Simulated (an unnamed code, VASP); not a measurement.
# Ni: VASP beside the unnamed code

The input INCAR:

```
PREC = Accurate ; ENCUT = 520
EDIFF = 1E-6 ; ISMEAR = -1
SIGMA = 0.05 ; LREAL = False
LASPH = True ; NELM = 150
ALGO = Normal ; ISIF = 2
LWAVE = False ; LCHARG = False
ISPIN = 2 ; MAGMOM = 1 1 1 1 1
LORBIT = 11 ; LMAXMIX = 4
LDIPOL = True ; IDIPOL = 3
DIPOL = 0.5 0.5 0.500 ; GGA = PE
NBANDS = 37
```

File KPOINTS:

```
Automatic mesh
0
Gamma
  19 19 1
```

File POSCAR:

```
Ni
1.0
    2.4880369134      0.0000000000      0.0000000000
   -1.2440184567      2.1547031725      0.0000000000
    0.0000000000      0.0000000000     24.1259000000
Ni
5
Direct
    0.8333333330      0.1666666670      0.3315939608
    0.1666666670      0.8333333330      0.4157969801
    0.5000000000      0.5000000000      0.5000000000
    0.8333333330      0.1666666670      0.5842030199
    0.1666666670      0.8333333330      0.6684060392
```

Input for the unnamed code:

```yaml
crystal:
  lattice:
    - [2.4880369134, 0.0, 0.0]
    - [-1.2440184567, 2.1547031725, 0.0]
    - [0.0, 0.0, 24.1259]
  atoms:
    - { symbol: Ni, position: [0.833333333, 0.166666667, 0.3315939608], spin: 1.0 }
    - { symbol: Ni, position: [0.166666667, 0.833333333, 0.4157969801], spin: 1.0 }
    - { symbol: Ni, position: [0.5, 0.5, 0.5], spin: 1.0 }
    - { symbol: Ni, position: [0.833333333, 0.166666667, 0.5842030199], spin: 1.0 }
    - { symbol: Ni, position: [0.166666667, 0.833333333, 0.6684060392], spin: 1.0 }
magnetization:
  spin_polarized: true
kpoints:
  mp_grid: { grid: [19, 19, 1] }
scf:
  occupations: { method: fermi_dirac, width: 0.05 }
hamiltonian:
  xc: pbe
  pseudopotentials: { kind: all_electron, lapw: { basis_error: 0.001 } }
output:
  forces: true
  stress: true
  eigenvalues: true
  populations: true
  dos: { projected: true, de: 0.2, e_range: [-14, 8] }
efield:
  axis: 3
  amplitude: 0
  dipole_correction: true
```

Alike in both runs: task single point; functional PBE; k mesh 19 × 19 × 1; occupations fermi-dirac, width 0.05 eV; collinear spin.

|  | VASP | unnamed code |
| --- | --- | --- |
| version | VASP 6.6.1 | unnamed code |
| potentials or method | VASP PAW PBE potentials, release 64 (Ni), cutoff 520 eV | all-electron LAPW, scalar-relativistic |

|  | VASP | unnamed code | unnamed code less VASP |
| --- | --- | --- | --- |
| rms of the force components (eV/Å) | 0.070 | 0.070 | 0.0000 |
| net moment per atom (μB) | 0.66 | 0.68 | +0.025 |
| size of the moment on the site where the two differ most (μB) | 0.68 | 0.72 | +0.038 |

Site moments also hang on the region over which each program counts them. Atom by atom the forces differ by 0.001 eV/Å (rms over components). The unnamed code ran all-electron here, and VASP with PAW potentials.

Time and hardware:

- unnamed code: 5.2 min of wall time on 3 threads of an Arm Neoverse V1, started by `dft run input.yaml --threads 3 --pin off --max-ram 9216MiB --backend cpu --events-out ev --progress --plain --runs-dir out`.

Each time is that of a single run on a shared host, so it is rough. A run may also have computed things that aren't shown. The unnamed code was a development build. These times show the scale of the cost.
